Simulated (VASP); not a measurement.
The system is MgRe.

```
Mg Re
1.0
     3.59342    0.00000    0.00000
    -1.79671    3.11199    0.00000
     0.00000    0.00000    3.73060
Mg Re
1 1
Direct
  0.33333 0.66667 0.37046
  0.66667 0.33333 0.55119
```

The cell was generated, and may not be a known phase.

* Program: VASP 6.6.1
* Task: relaxation of cell and atoms
* Functional: PBE
* Potentials or basis: VASP PAW PBE potentials, release 64 (Mg, Re)
* Cutoff: 600 eV
* k mesh: 6 × 6 × 5
* Occupations: gaussian, width 0.2 eV
* Spin: no spin polarisation

At the start: pressure 28.1 GPa; volume 20.86 Å³/atom.

Q: How do energy, volume and symmetry change on relaxing?

A: Over 15 steps the energy falls by 2806.0 meV/atom and the volume is 21.27 Å³/atom (+2.0 %); space group P3m1 (No. 156, to 0.1 Å) before, P-6m2 (No. 187, to 0.1 Å).

The path:
```
step  energy change (eV)  largest force (eV/Å)  pressure (GPa)  volume (Å³)
   1              0.0000                6.6369           28.13        41.72
   2             -2.4988                0.3163          -13.73        66.38
   3             -2.7642                1.5183           -9.28        56.97
   4             -4.1396                1.6205           -9.55        47.74
   5             -5.3081                1.0899            6.34        38.38
   6             -5.2421                0.8104           18.66        35.99
   7             -5.3210                1.0142            9.70        37.61
   8             -5.2761                0.1663           15.15        39.67
   9             -5.4876                0.3644           10.51        38.65
  10             -5.4688                0.0019           -8.37        46.94
  11             -5.6064                0.1502           -0.43        42.35
  12             -5.6064                0.1537           -0.25        42.27
  13             -5.6112                0.0886           -0.16        42.59
  14             -5.6113                0.0827           -0.15        42.62
  15             -5.6121                0.0539           -0.04        42.54
```

Final structure:
```
Mg Re
1.0
     4.42035    0.00000    0.00000
    -2.21017    3.82813    0.00000
     0.00000    0.00000    2.51365
Mg Re
1 1
Direct
  0.33333 0.66667 0.21432
  0.66667 0.33333 0.70733
```

Caveat: a cell axis changed by over 15 % at a fixed basis, so the end point is rough; the relaxation stopped at a loose force limit of 0.08 eV/Å, so its end isn't a converged minimum.

Timing: the PBE cell relaxation behind this (2 atoms in its input) took 91 s of wall time on one MPI rank of Intel Xeon 8481C. The command was `mpirun -np 1 vasp_std > vasp.out`. The host was shared with other jobs, which can slow a run.
